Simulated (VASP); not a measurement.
YSb5Se2:

```
Y Sb Se
1.0
     7.13559    0.00000    0.00000
    -3.56780    6.17961    0.00000
     0.00000    0.00000    5.71133
Y Sb Se
1 5 2
Direct
  0.00000 0.00000 0.50000
  0.24026 0.00000 0.00000
  0.00000 0.24026 0.00000
  0.75974 0.75974 0.00000
  0.33333 0.66667 0.50000
  0.66667 0.33333 0.50000
  0.33333 0.66667 0.00000
  0.66667 0.33333 0.00000
```

The cell was generated, and may not be a known phase.

```yaml
Program: VASP 6.6.1
Task: relaxation of cell and atoms
Functional: PBE
Potentials_or_basis: VASP PAW PBE potentials, release 64 (Y_sv, Sb, Se)
Cutoff: 600 eV
k_mesh: 6 × 6 × 8
Occupations: gaussian, width 0.1 eV
Spin: no spin polarisation
```

At the start: pressure -0.1 GPa; volume 31.48 Å³/atom.

How do energy, volume and symmetry change on relaxing?

Over 6 steps the energy falls by 2.7 meV/atom and the volume is 31.55 Å³/atom (+0.2 %); space group P-62m (No. 189, to 0.1 Å) before and after.

Step by step:
```csv
step,energy change (eV),largest force (eV/Å),pressure (GPa),volume (Å³)
1,0.0000,0.0625,-0.07,251.84
2,-0.0202,0.0417,0.16,251.32
3,-0.0205,0.0400,0.19,251.24
4,-0.0213,0.0234,-0.05,252.64
5,-0.0213,0.0258,-0.02,252.45
6,-0.0214,0.0054,-0.01,252.40
```

Final structure:
```
CELL_PARAMETERS angstrom
7.19222 0.00000 0.00000
-3.59611 6.22865 0.00000
0.00000 0.00000 5.63422
ATOMIC_POSITIONS crystal
Y 0.00000 0.00000 0.50000
Sb 0.23934 0.00000 0.00000
Sb 0.00000 0.23933 0.00000
Sb 0.76066 0.76066 0.00000
Sb 0.33333 0.66667 0.50000
Sb 0.66667 0.33333 0.50000
Se 0.33333 0.66667 0.00000
Se 0.66667 0.33333 0.00000
```

Cost: the PBE cell relaxation behind this (8 atoms in its input) took 13 min (wall time) on one MPI rank of Intel Xeon 6975P-C (Granite Rapids). The command was `mpirun -np 1 vasp_std > vasp.out`. The host was shared with other jobs.
